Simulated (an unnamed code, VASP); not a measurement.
Two plane-wave programs on Al3B2As

```
Al B As
1.0
     3.10250    0.00000    0.00000
     0.00000    3.10250    0.00000
     0.00000    0.00000   10.83043
Al B As
3 2 1
Direct
  0.00000 0.00000 0.65145
  0.00000 0.00000 0.32937
  0.50000 0.50000 0.85221
  0.00000 0.00000 0.02411
  0.50000 0.50000 0.49128
  0.50000 0.50000 0.15158
```

Change from the starting cell: species swapped into the Zr3TiCu2 type (P4mm, No. 99).

Alike in both runs: task single point; functional PBE; k mesh 6 × 6 × 2; occupations gaussian, width 0.1 eV; no spin polarisation.

```csv
,VASP,unnamed code
version,VASP 6.6.1,unnamed code
potentials or method,"VASP PAW PBE potentials, release 64 (Al, B, As)","scalar-relativistic, plane waves, PAW"
plane-wave cutoff (eV),520,420
valence electrons in the cell,20,30
```

```csv
,VASP,unnamed code,unnamed code less VASP
gap on the k mesh at the Fermi level (eV),none,none,-
pressure (GPa),-14.9,-14.9,-0.02
"traceless stress, the component that is largest in VASP (GPa)",1.13,1.12,-0.007
rms of the force components (eV/Å),0.449,0.448,-0.0014
```

Atom by atom the forces differ by 0.002 eV/Å (rms over components). A gap of «none» marks a metal or a gap that the smearing closes. VASP's potentials hold 20 valence electrons a cell and the unnamed code's 30, so a difference there can come from the potentials and not from the codes.

Run times:

- unnamed code: 5.9 s of wall time on 1 thread of an Arm Neoverse V1, started by `dft run input.yaml --threads 1 --pin off --max-ram 2560MiB --backend cpu --events-out ev --progress --plain --runs-dir out`.

Each run was timed once on a host shared with other jobs, which can slow it. A time includes anything else that the run computed. The unnamed code was a development build. These times show the scale of the cost.
